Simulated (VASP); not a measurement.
The system is Al2Si.

```
CELL_PARAMETERS angstrom
2.73355 0.00000 0.00000
0.00000 2.73355 0.00000
0.00000 0.00000 5.66677
ATOMIC_POSITIONS crystal
Al 0.50000 0.50000 0.28432
Al 0.50000 0.50000 0.71568
Si 0.00000 0.00000 0.00000
```

The cell was generated, and may not be a known phase.

```yaml
Program: VASP 6.6.1
Task: relaxation of cell and atoms
Functional: PBE
Potentials_or_basis: VASP PAW PBE potentials, release 64 (Al, Si)
Cutoff: 500 eV
k_mesh: 6 × 6 × 4
Occupations: gaussian, width 0.1 eV
Spin: no spin polarisation
```

At the start: pressure 23.1 GPa; volume 14.11 Å³/atom.

**Question.** Where does the relaxation end?

**Answer.** Over 5 steps the energy falls by 201.2 meV/atom and the volume is 17.36 Å³/atom (+23.0 %); space group P4/mmm (No. 123, to 0.1 Å) before and after.

Step by step:
```tsv
step	energy change (eV)	largest force (eV/Å)	pressure (GPa)	volume (Å³)
1	0.0000	0.7074	23.07	42.34
2	-0.5397	0.1486	-4.51	56.05
3	-0.6029	0.0346	0.10	51.91
4	-0.6029	0.0228	-0.19	52.12
5	-0.6036	0.0341	-0.23	52.08
```

Final structure:
```yaml
crystal:
  lattice:
    - [2.91105, 0.00000, 0.00000]
    - [0.00000, 2.91105, 0.00000]
    - [0.00000, 0.00000, 6.14583]
  atoms:
    - { symbol: Al, position: [0.50000, 0.50000, 0.28910] }
    - { symbol: Al, position: [0.50000, 0.50000, 0.71090] }
    - { symbol: Si, position: [0.00000, 0.00000, 0.00000] }
```

Caveat: the k points lie up to 0.36 Å⁻¹ apart in the final cell, too coarse for converged energies and pressures of a metal; the volume moved by over 15 % at a fixed basis, so the end points are rough.

Timing: the PBE cell relaxation behind this (3 atoms in its input) took 34 s on one MPI rank of Intel Xeon 8259CL. The command was `mpirun -np 1 vasp_std > vasp.out`. The host was shared with other jobs.
